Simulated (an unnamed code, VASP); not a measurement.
# La2TaO2: VASP beside the unnamed code

INCAR

```
SYSTEM = La2TaO2
ALGO = Normal
EDIFF = 1E-7
EDIFFG = -0.01
ENCUT = 600
GGA = PE
IBRION = 2
ISIF = 3
ISMEAR = 0
LASPH = .True.
LCHARG = .False.
LREAL = .False.
LWAVE = .False.
NELM = 100
NSW = 100
PREC = Accurate
SIGMA = 0.1
```

Contents of KPOINTS:

```
k-points
0
Gamma
  12 12 6
  0 0 0
```

POSCAR

```
La2TaO2
1.0
    3.8143935526      0.0000000000      0.0000000000
   -1.9071967763      3.3033617166      0.0000000000
    0.0000000000      0.0000000000      7.8306523213
La Ta O
2 1 2
Direct
    0.6666666667      0.3333333333      0.2726738478
    0.3333333333      0.6666666667      0.7273261522
    0.0000000000      0.0000000000      0.0000000000
    0.3333333333      0.6666666667      0.0800140696
    0.6666666667      0.3333333333      0.9199859304
```

Input for the unnamed code:

```yaml
crystal:
  lattice:
    - [3.8143935526, 0.0, 0.0]
    - [-1.9071967763, 3.3033617166, 0.0]
    - [0.0, 0.0, 7.8306523213]
  atoms:
    - { symbol: La, position: [0.6666666667, 0.3333333333, 0.2726738478] }
    - { symbol: La, position: [0.3333333333, 0.6666666667, 0.7273261522] }
    - { symbol: Ta, position: [0.0, 0.0, 0.0] }
    - { symbol: O, position: [0.3333333333, 0.6666666667, 0.0800140696] }
    - { symbol: O, position: [0.6666666667, 0.3333333333, 0.9199859304] }
basis:
  ecutwfc: 420
kpoints:
  mp_grid: { grid: [12, 12, 6] }
hamiltonian:
  xc: pbe
scf:
  occupations: { method: gaussian, width: 0.1 }
output:
  forces: true
  stress: true
  eigenvalues: true
  write_density: true
  write_potential: true
  elf: true
  volumetric_format: npy
relax:
  adjacent_minimum: "off"
  f_tol: 0.01
  max_steps: 80
  cell: { stress_tol: 0.05 }
```

Change from the starting cell: species swapped into the Li2MnO2 type (P-3m1, No. 164).

Alike in both runs: task relaxation of cell and atoms; functional PBE; k mesh 12 × 12 × 6; occupations gaussian, width 0.1 eV; no spin polarisation.

```csv
,VASP,unnamed code
version,VASP 6.6.1,unnamed code
potentials or method,"VASP PAW PBE potentials, release 64 (La, Ta_pv, O)","scalar-relativistic, plane waves, PAW"
plane-wave cutoff (eV),600,420
valence electrons in the cell,45,47
```

```tsv
	VASP	unnamed code	unnamed code less VASP
gap on the k mesh at the Fermi level, each at its own relaxed structure (eV)	none	none	-
relaxed volume (Å³/atom)	19.66	19.66	0.000
relaxed length of the cell vector where the two differ most in proportion (Å)	7.857	7.869	+0.0125
```

A gap of «none» marks a metal or a gap that the smearing closes. VASP's potentials hold 45 valence electrons a cell and the unnamed code's 47, so a difference there can come from the potentials and not from the codes.

Spin-orbit coupling is off throughout.

How long it took:

|  | VASP | unnamed code |
| --- | --- | --- |
| wall time | not given | 233 s |
| run on | 1 core | 1 thread |
| processor | Intel Xeon 8259CL | AMD EPYC (Zen 3) |
| launch command | `mpirun -np 1 vasp_std > vasp.out` | `dft run input.yaml --threads 1 --pin off --max-ram 2560MiB --backend cpu --events-out ev --progress --plain --runs-dir out` |

Each time is that of a single run on a host shared with other jobs, which can slow it. The unnamed code's time covers its whole relaxation, of 5 steps. The unnamed code was a development build.
